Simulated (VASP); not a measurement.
# Fe (Fd-3m) in VASP: relaxation of cell and atoms with PBEsol

Aim: the relaxation of cell and atoms of Fe with PBEsol.

Program: VASP 6.6.1. These are calculated values, not measurements. Logs are shortened: lines on timing, memory, paths and dates and some standing lists are left out, and cuts for length are marked.

## 1. The cell of the first run

The structure is cubic, space group Fd-3m (No. 227). Conventional cell: a = 4.751 Å, b = 4.751 Å, c = 4.751 Å, α = 90.00°, β = 90.00°, γ = 90.00°. Fe (site symmetry -43m) has 4 Fe at 2.06 Å within 2.7 Å.

This isn't the form of Fe at room conditions, which is bcc.

## 2. Relaxation of cell and atoms, PBEsol

INCAR reads:

```
SYSTEM = Fe
  PREC = Accurate
  ENCUT = 690
  EDIFF = 1E-7
  ISMEAR = 0
  SIGMA = 0.1
  LREAL = .FALSE.
  LASPH = .TRUE.
  NELM = 120
  ALGO = Normal
  ISIF = 3
  LWAVE = .FALSE.
  LCHARG = .FALSE.
  GGA = PS
  IBRION = 2
  NSW = 90
  EDIFFG = -0.04
  GGA_COMPAT = .FALSE.
  NELMIN = 4
```

KPOINTS reads:

```
regular mesh
0
G
  6 6 6
  0 0 0
```

POSCAR reads:

```
Fe
1.0
    0.0000000000      2.3755431895      2.3755431895
    2.3755431895      0.0000000000      2.3755431895
    2.3755431895      2.3755431895      0.0000000000
Fe
2
Direct
    0.5000000000      0.5000000000      0.5000000000
    0.7500000000      0.7500000000      0.7500000000
```

Potentials or basis: VASP PAW PBE potentials, release 64 (Fe_sv).

The run is started by

```console
> cat potpaw_PBE.64/Fe_sv/POTCAR > POTCAR
> mpirun -np 1 vasp_std > vasp.out
```

OUTCAR:

```text
SYSTEM = Fe
   PREC = Accurate
   ENCUT = 690
   EDIFF = 1E-7
   ISMEAR = 0
   LREAL = .FALSE.
   LASPH = .TRUE.
   NELM = 120
   ISIF = 3
   GGA = PS
   IBRION = 2
   NSW = 90
   EDIFFG = -0.04
   NELMIN = 4

 ion  position               nearest neighbor table
   1  0.500  0.500  0.500-   2 2.06   2 2.06   2 2.06   2 2.06
   2  0.750  0.750  0.750-   1 2.06   1 2.06   1 2.06   1 2.06

  LATTYP: Found a face centered cubic cell.
 ALAT       =     4.7510863790

  Lattice vectors:

 A1 = (   0.0000000000,   2.3755431895,   2.3755431895)
 A2 = (   2.3755431895,   0.0000000000,   2.3755431895)
 A3 = (   2.3755431895,   2.3755431895,   0.0000000000)

Analysis of symmetry for initial positions (statically):
=====================================================================
 Subroutine PRICEL returns:
 Original cell was already a primitive cell.

 Routine SETGRP: Setting up the symmetry group for a
 face centered cubic supercell.

 Subroutine GETGRP returns: Found 48 space group operations
 (whereof 24 operations were pure point group operations)
 out of a pool of 48 trial point group operations.

The static configuration has the point symmetry T_d .
 The point group associated with its full space group is O_h .

Analysis of symmetry for dynamics (positions and initial velocities):
=====================================================================
 Subroutine PRICEL returns:
 Original cell was already a primitive cell.

 Routine SETGRP: Setting up the symmetry group for a
 face centered cubic supercell.

 Subroutine GETGRP returns: Found 48 space group operations
 (whereof 24 operations were pure point group operations)
 out of a pool of 48 trial point group operations.

The dynamic configuration has the point symmetry T_d .
 The point group associated with its full space group is O_h .

 Subroutine INISYM returns: Found 48 space group operations
 (whereof 24 operations are pure point group operations),
 and found     1 'primitive' translations

----------------------------------------------------------------------------------------

                                     Primitive cell

  volume of cell :      26.8114

  direct lattice vectors                    reciprocal lattice vectors
     0.000000000  2.375543190  2.375543190    -0.210478177  0.210478177  0.210478177
     2.375543190  0.000000000  2.375543190     0.210478177 -0.210478177  0.210478177
     2.375543190  2.375543190  0.000000000     0.210478177  0.210478177 -0.210478177

  length of vectors
     3.359525397  3.359525397  3.359525397     0.364558897  0.364558897  0.364558897

  position of ions in fractional coordinates (direct lattice)
     0.500000000  0.500000000  0.500000000
     0.750000000  0.750000000  0.750000000

  ion indices of the primitive-cell ions
   primitive index   ion index
                 1           1
                 2           2

----------------------------------------------------------------------------------------

 KPOINTS: regular mesh

Automatic generation of k-mesh.
 Grid dimensions read from file:
 generate k-points for:    6    6    6

 Generating k-lattice:

  Cartesian coordinates                     Fractional coordinates (reciprocal lattice)
    -0.035079696  0.035079696  0.035079696     0.166666667  0.000000000  0.000000000
     0.035079696 -0.035079696  0.035079696     0.000000000  0.166666667  0.000000000
     0.035079696  0.035079696 -0.035079696     0.000000000  0.000000000  0.166666667

  Length of vectors
     0.060759816  0.060759816  0.060759816

  Shift w.r.t. Gamma in fractional coordinates (k-lattice)
     0.000000000  0.000000000  0.000000000

 Subroutine IBZKPT returns following result:
 ===========================================

 Found     16 irreducible k-points:

 Following reciprocal coordinates:
            Coordinates               Weight
  0.000000  0.000000  0.000000      1.000000
  0.166667  0.000000  0.000000      8.000000
  0.333333  0.000000  0.000000      8.000000
  0.500000  0.000000  0.000000      4.000000
  0.166667  0.166667  0.000000      6.000000
  0.333333  0.166667  0.000000     24.000000
[... 8 lines left out ...]
 -0.333333  0.333333  0.166667     24.000000
 -0.333333  0.500000  0.166667     12.000000
   k-points           NKPTS =     16   k-points in BZ     NKDIM =     16   number of bands    NBANDS=     20
   number of dos      NEDOS =    301   number of ions     NIONS =      2
   total plane-waves  NPLWV =  27000
   dimension x,y,z NGX =    30 NGY =   30 NGZ =   30
   dimension x,y,z NGXF=    60 NGYF=   60 NGZF=   60
   ions per type =               2
   NGX,Y,Z   is equivalent  to a cutoff of  14.85, 14.85, 14.85 a.u.
   NGXF,Y,Z  is equivalent  to a cutoff of  29.69, 29.69, 29.69 a.u.
 SYSTEM =  Fe
   PREC   = accura    normal or accurate (medium, high low for compatibility)
   ISTART =      0    job   : 0-new  1-cont  2-samecut
   ICHARG =      2    charge: 1-file 2-atom 10-const
   ISPIN  =      1    spin polarized calculation?
   LNONCOLLINEAR =      F non collinear calculations
   LSORBIT =      F    spin-orbit coupling
   LASPH  =      T    aspherical Exc in radial PAW
   ENCUT  =  690.0 eV  50.71 Ry    7.12 a.u.   7.20  7.20  7.20*2*pi/ulx,y,z
   NELM   =    120;   NELMIN=  4; NELMDL= -5     # of ELM steps
   EDIFF  = 0.1E-06   stopping-criterion for ELM
   LREAL  =      F    real-space projection
   EDIFFG = -.4E-01   stopping-criterion for IOM
   NSW    =     90    number of steps for IOM
   IBRION =      2    ionic relax: 0-MD 1-quasi-New 2-CG
   NFREE  =      1    steps in history (QN), initial steepest desc. (CG)
   ISIF   =      3    stress and relaxation
   ISYM   =      2    0-nonsym 1-usesym 2-fastsym
   POTIM  = 0.5000    time-step for ionic-motion
   TEBEG  =    0.0;   TEEND  =   0.0 temperature during run
   PSTRESS=    0.0 pullay stress
   NELECT =      32.0000    total number of electrons
   NUPDOWN=      -1.0000    fix difference up-down
   EMIN   =  10.00;   EMAX   =-10.00  energy-range for DOS
   EFERMI =   0.00;   METHOD = LEGACY
   ISMEAR =     0;   SIGMA  =   0.10  broadening in eV -4-tet -1-fermi 0-gaus
   EFERMI_NEDOS =   21; number of points for ismear=-14 and -15
   IALGO  =     38    algorithm
   IMIX   =      4    mixing-type and parameters
     AMIX     =   0.40;   BMIX     =  1.00
     AMIX_MAG =   1.60;   BMIX_MAG =  1.00
  volume/ion in A,a.u.               =      13.41        90.47
  Fermi-wavevector in a.u.,A,eV,Ry     =   1.736542  3.281588 41.029419  3.015577
  Thomas-Fermi vector in A             =   2.809937
   LORBIT       =      0    0 simple, 1 ext, 2 COOP (PROOUT), +10 PAW based schemes
   GGA     = PS    functional components
   LHFCALC =     F    Hartree Fock is set to
   AEXX    =    0.0000 exact exchange contribution
   IVDW    =     0    specifies the selected vdW correction
   LEPSILON=     F    determine dielectric tensor
   LRPA    =     F    only Hartree local field effects (RPA)
 conjugate gradient relaxation of ions
 non-spin polarized calculation
 Gauss-broadening in eV      SIGMA  =   0.10
  energy-cutoff  :      690.00
  volume of cell :       26.81
 maximum number of plane-waves:      1113
 NGX is ok and might be reduce to    30
   NGX = 15   NGY = 15   NGZ = 15

--------------------------------------- Ionic step        1  -------------------------------------------

 number of electron      32.0000027 magnetization

 Free energy of the ion-electron system (eV)
  ---------------------------------------------------
  ext. energy  EPLUGINS =         0.00000000
  ---------------------------------------------------
  free energy    TOTEN  =       -15.44846542 eV

  energy without entropy =      -15.43641642  energy(sigma->0) =      -15.44244092

------------------------ aborting loop because EDIFF is reached ----------------------------------------

  FORCE on cell =-STRESS in cart. coord.  units (eV):
  Direction    XX          YY          ZZ          XY          YZ          ZX
  --------------------------------------------------------------------------------------
  -------------------------------------------------------------------------------------
  Total        0.8657300      0.8657300      0.8657300     -0.0000000     -0.0000000      0.0000000
  in kB       51.7337875     51.7337875     51.7337875     -0.0000000     -0.0000000      0.0000000
  external PRESSURE =      51.7337875 kB  Pullay stress =       0.0000000 kB

 VOLUME and BASIS-vectors are now :
 -----------------------------------------------------------------------------
  energy-cutoff  :      690.00
  volume of cell :       26.81
      direct lattice vectors                 reciprocal lattice vectors
     0.000000000  2.375543190  2.375543190    -0.210478177  0.210478177  0.210478177
     2.375543190  0.000000000  2.375543190     0.210478177 -0.210478177  0.210478177
     2.375543190  2.375543190  0.000000000     0.210478177  0.210478177 -0.210478177
[... 37 lines left out ...]
 POSITION                                       TOTAL-FORCE (eV/Angst)
 -----------------------------------------------------------------------------------
      2.42515      2.42515      2.42515        -0.000000     -0.000000     -0.000000
      3.63773      3.63773      3.63773         0.000000      0.000000      0.000000
 -----------------------------------------------------------------------------------
    total drift:                                0.000000     -0.000000      0.000000

  FREE ENERGIE OF THE ION-ELECTRON SYSTEM (eV)
  ---------------------------------------------------
  free  energy   TOTEN  =       -15.4399336649 eV

  energy  without entropy=      -15.4263170838  energy(sigma->0) =      -15.43312537

--------------------------------------- Ionic step        3  -------------------------------------------

 number of electron      32.0000020 magnetization

 Free energy of the ion-electron system (eV)
  ---------------------------------------------------
  ext. energy  EPLUGINS =         0.00000000
  ---------------------------------------------------
  free energy    TOTEN  =       -15.45971718 eV

  energy without entropy =      -15.44703658  energy(sigma->0) =      -15.45337688

 E-fermi :   9.0327     XC(G=0): -12.4488

 val. band max:        8.9003784185   @ k =   0.3333   0.1667   0.0000
 cond. band min:       9.0644719592   @ k =   0.5000   0.1667   0.0000
 fundamental gap:      0.1640935407
 Fermi energy:         9.0326576859

 k-point     1 :       0.0000    0.0000    0.0000
  band No.  band energies     occupation
      1     -77.8854      2.00000
      2     -77.4086      2.00000
      3     -44.2252      2.00000
      4     -44.2252      2.00000
      5     -44.2252      2.00000
      6     -43.5379      2.00000
[... 12 lines left out ...]
     19      10.3803      0.00000
     20      23.7493      0.00000
[... 365 lines left out ...]
 POSITION                                       TOTAL-FORCE (eV/Angst)
 -----------------------------------------------------------------------------------
      2.39663      2.39663      2.39663         0.000000     -0.000000      0.000000
      3.59495      3.59495      3.59495        -0.000000      0.000000     -0.000000
 -----------------------------------------------------------------------------------
    total drift:                                0.000000     -0.000000      0.000000

  FREE ENERGIE OF THE ION-ELECTRON SYSTEM (eV)
  ---------------------------------------------------
  free  energy   TOTEN  =       -15.4597171809 eV

  energy  without entropy=      -15.4470365831  energy(sigma->0) =      -15.45337688

 reached required accuracy - stopping structural energy minimisation
```

Run time: 32 s. Hardware: 1 thread of Intel Xeon Platinum 8375C at 2.90GHz (Ice Lake), shared host; peak memory 0.17 GiB.

Results:

```
Free energy                           : -15.4597 eV
Relaxed volume                        : 13.77 Å³/atom
Relaxed cell                          : a = 3.389 Å, b = 3.389 Å, c = 3.389 Å, α = 60.00°, β = 60.00°, γ = 60.00°
Space group after relaxing (to 0.1 Å) : Fd-3m (No. 227)
Energy gained by relaxing             : 5.6 meV/atom
Ionic steps                           : 3
Pressure after relaxing               : 0.0 GPa
Band gap on the k mesh                : zero (bands 16 and 17 overlap by 0.72 eV)
```

Step by step:
```
step  energy change (eV)  largest force (eV/Å)  pressure (GPa)  volume (Å³)
   1              0.0000                0.0000            5.17        26.81
   2              0.0085                0.0000           -6.14        28.53
   3             -0.0113                0.0000           -0.05        27.53
```

Final structure:
```yaml
crystal:
  lattice:
    - [0.00000, 2.39663, 2.39663]
    - [2.39663, 0.00000, 2.39663]
    - [2.39663, 2.39663, 0.00000]
  atoms:
    - { symbol: Fe, position: [0.50000, 0.50000, 0.50000] }
    - { symbol: Fe, position: [0.75000, 0.75000, 0.75000] }
```

Levels at points of the mesh, in eV from the Fermi level:
| k point | band 13 | band 14 | band 15 | band 16 | band 17 | band 18 | band 19 | band 20 |
| --- | --- | --- | --- | --- | --- | --- | --- | --- |
| (0.00, 0.00, 0.00) | -2.59 | -2.59 | -0.42 | -0.42 | -0.42 | 1.35 | 1.35 | 14.72 |
| (0.50, 0.00, 0.00) | -2.62 | -2.62 | -1.17 | 0.19 | 0.19 | 1.07 | 1.07 | 2.64 |
| (0.50, 0.50, 0.00) | -1.42 | -1.42 | -0.79 | -0.79 | 1.29 | 1.29 | 2.86 | 2.86 |

Caveat: the k points lie up to 0.38 Å⁻¹ apart in the final cell, too coarse for converged energies and pressures of a metal; the PAW data sets were made with another functional, which shifts forces and pressure a little; the run has no spin polarisation.

The gap in the log of VASP goes by the Fermi energy; the results here count the filled bands.